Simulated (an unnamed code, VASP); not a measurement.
Two plane-wave programs on SnO2

The input INCAR:

```
ALGO = Normal
EDIFF = 1E-7
ENCUT = 520
ISIF = 2
ISMEAR = 0
LASPH = True
LCHARG = False
LREAL = False
LWAVE = False
NBANDS = 35
NELM = 60
PREC = Accurate
SIGMA = 0.05
```

Contents of KPOINTS:

```
k-points
0
Gamma
  10 10 10
```

POSCAR

```
SnO2
1.0
   -1.9861130355      1.9861130355      5.0901677926
    1.9861130355     -1.9861130355      5.0901677926
    1.9861130355      1.9861130355     -5.0901677926
Sn O
2 4
Direct
    0.7500000000      0.2625874004      0.5125874004
    0.0000000000      0.0125874004      0.0125874004
    0.7969975836      0.7969975836      0.0000000000
    0.9530024164      0.4530024164      0.5000000000
    0.2030024164      0.2030024164      0.0000000000
    0.5469975836      0.0469975836      0.5000000000
```

Input for the unnamed code:

```yaml
crystal:
  lattice:
    - [-1.9861130355, 1.9861130355, 5.0901677926]
    - [1.9861130355, -1.9861130355, 5.0901677926]
    - [1.9861130355, 1.9861130355, -5.0901677926]
  atoms:
    - { symbol: Sn, position: [0.75, 0.2625874004, 0.5125874004] }
    - { symbol: Sn, position: [0.0, 0.0125874004, 0.0125874004] }
    - { symbol: O, position: [0.7969975836, 0.7969975836, 0.0] }
    - { symbol: O, position: [0.9530024164, 0.4530024164, 0.5] }
    - { symbol: O, position: [0.2030024164, 0.2030024164, 0.0] }
    - { symbol: O, position: [0.5469975836, 0.0469975836, 0.5] }
basis:
  ecutwfc: 420
kpoints:
  mp_grid: { grid: [10, 10, 10] }
hamiltonian:
  xc: lda
scf:
  occupations: { method: gaussian, width: 0.05 }
output:
  forces: true
  stress: true
  eigenvalues: true
  write_density: true
  write_potential: true
  elf: true
  volumetric_format: npy
```

Change from the starting cell: all Sn atoms moved +0.050 Å, as atom 1 along Cartesian [1 0 0].

Alike in both runs: task single point; functional LDA; k mesh 10 × 10 × 10; occupations gaussian, width 0.05 eV; no spin polarisation.

|  | VASP | unnamed code |
| --- | --- | --- |
| version | VASP 6.6.1 | unnamed code |
| potentials or method | VASP PAW LDA potentials, release 64 (Sn_d, O) | scalar-relativistic, plane waves, PAW |
| plane-wave cutoff (eV) | 520 | 420 |
| valence electrons in the cell | 52 | 52 |

VASP gave:

```
gap on the k mesh at the Fermi level (eV)                     : 1.77
least direct gap on the mesh (eV)                             : 2.16
pressure (GPa)                                                : 1.2
traceless stress, the component that is largest in VASP (GPa) : 0.58
rms of the force components (eV/Å)                            : 0.398
```

Task: Which values does the unnamed code return?

Result: gap on the k mesh at the Fermi level (eV): 1.74; least direct gap on the mesh (eV): 2.12; pressure (GPa): 0.3; traceless stress, the component that is largest in VASP (GPa): 0.70; rms of the force components (eV/Å): 0.384.

LDA's correlation is that of Perdew and Zunger in VASP and of Perdew and Wang (1992) in the unnamed code. Atom by atom the forces differ by 0.022 eV/Å (rms over components).

Cost of the runs:

- unnamed code: 52 s of wall time on 1 thread of a virtual AMD Turin (Zen 5), started by `dft run input.yaml --threads 1 --pin off --max-ram 2560MiB --backend cpu --events-out ev --progress --plain --runs-dir out`.

Each run was timed once on a host shared with other jobs, which can slow it. A run may also have computed things that aren't shown. The unnamed code was a development build.
